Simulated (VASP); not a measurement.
Sn2F:

```
CELL_PARAMETERS angstrom
4.61021 0.00000 0.00000
-2.30511 3.99256 0.00000
0.00000 0.00000 3.53033
ATOMIC_POSITIONS crystal
Sn 0.33333 0.66667 0.23571
Sn 0.66667 0.33333 0.76429
F 0.00000 0.00000 0.00000
```

The cell was generated, and may not be a known phase.

* Program: VASP 6.6.1
* Task: relaxation of cell and atoms
* Functional: PBE
* Potentials or basis: VASP PAW PBE potentials, release 64 (Sn_d, F)
* Cutoff: 600 eV
* k mesh: 6 × 6 × 6
* Occupations: gaussian, width 0.1 eV
* Spin: no spin polarisation

At the start: pressure -0.1 GPa; volume 21.66 Å³/atom.

**Question.** How do energy, volume and symmetry change on relaxing?

**Answer.** Over 9 steps the energy falls by 24.9 meV/atom and the volume is 21.29 Å³/atom (-1.7 %); space group P-3m1 (No. 164, to 0.1 Å) before and after.

Step by step:
```tsv
step	energy change (eV)	largest force (eV/Å)	pressure (GPa)	volume (Å³)
1	0.0000	0.0656	-0.14	64.98
2	-0.0349	0.0146	-0.23	64.78
3	-0.0711	0.0838	-0.13	64.03
4	-0.0731	0.0630	-0.27	64.25
5	-0.0734	0.0695	-0.21	64.19
6	-0.0734	0.0713	-0.22	64.17
7	-0.0741	0.0507	0.16	63.78
8	-0.0741	0.0496	0.19	63.75
9	-0.0747	0.0321	0.12	63.86
```

Final structure:
```yaml
crystal:
  lattice:
    - [4.74785, 0.00000, 0.00000]
    - [-2.37393, 4.11176, 0.00000]
    - [0.00000, 0.00000, 3.27136]
  atoms:
    - { symbol: Sn, position: [0.33333, 0.66667, 0.23519] }
    - { symbol: Sn, position: [0.66667, 0.33333, 0.76481] }
    - { symbol: F, position: [0.00000, 0.00000, 0.00000] }
```

Timing: the PBE cell relaxation behind this (3 atoms in its input) took 2 min (wall time) on one MPI rank of Intel Xeon 6975P-C (Granite Rapids). Command: `mpirun -np 1 vasp_std > vasp.out`. The host was shared, so the time is rough.
